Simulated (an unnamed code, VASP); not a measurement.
## Zn2Se3: VASP beside the unnamed code

```xyz
10
Lattice="6.2219 0.0000 0.0000 0.0000 6.2219 0.0000 0.0000 0.0000 6.2219" Properties=species:S:1:pos:R:3 pbc="T T T"
Zn    1.5555    1.5555    1.5555
Zn    1.5555    4.6664    4.6664
Zn    4.6664    4.6664    1.5555
Zn    4.6664    1.5555    4.6664
Se    0.0000    3.1110    3.1110
Se    0.0000    3.1110    0.0000
Se    3.1110    0.0000    3.1110
Se    0.0000    0.0000    3.1110
Se    3.1110    0.0000    0.0000
Se    3.1110    3.1110    0.0000
```

Alike in both runs: functional PBE; k mesh 6 × 6 × 6; occupations gaussian, width 0.1 eV; no spin polarisation.

The unnamed code relaxed the structure, and its values are those at the end. VASP's run is a single point on that final structure, the one shown.

```csv
,VASP,unnamed code
version,VASP 6.6.1,unnamed code
potentials or method,"VASP PAW PBE potentials, release 64 (Zn, Se)","scalar-relativistic, plane waves, PAW"
plane-wave cutoff (eV),500,420
valence electrons in the cell,84,144
```

VASP gave:

* gap on the k mesh at the Fermi level (eV): none
* pressure (GPa): 0.1

Task: Which values does the unnamed code return?

Result: gap on the k mesh at the Fermi level (eV): none; pressure (GPa): 0.0.

A gap of «none» marks a metal or a gap that the smearing closes. With one functional, cell and mesh, what is left measures potentials, basis and numerics. VASP's potentials hold 84 valence electrons a cell and the unnamed code's 144, so a difference there can come from the potentials and not from the codes.

Time and hardware:

|  | VASP | unnamed code |
| --- | --- | --- |
| wall time | not given | 53 s |
| run on | 1 core | 1 thread |
| processor | Intel Xeon 8259CL | Intel Xeon 6975P-C (Granite Rapids) |
| launch command | `mpirun -np 1 vasp_std > vasp.out` | `dft run input.yaml --threads 1 --pin off --max-ram 2560MiB --backend cpu --events-out ev --progress --plain --runs-dir out` |

Each run was timed once on a shared host, so it is rough. The unnamed code's time covers its whole relaxation, of 4 steps. The unnamed code was a development build. These times show the scale of the cost.
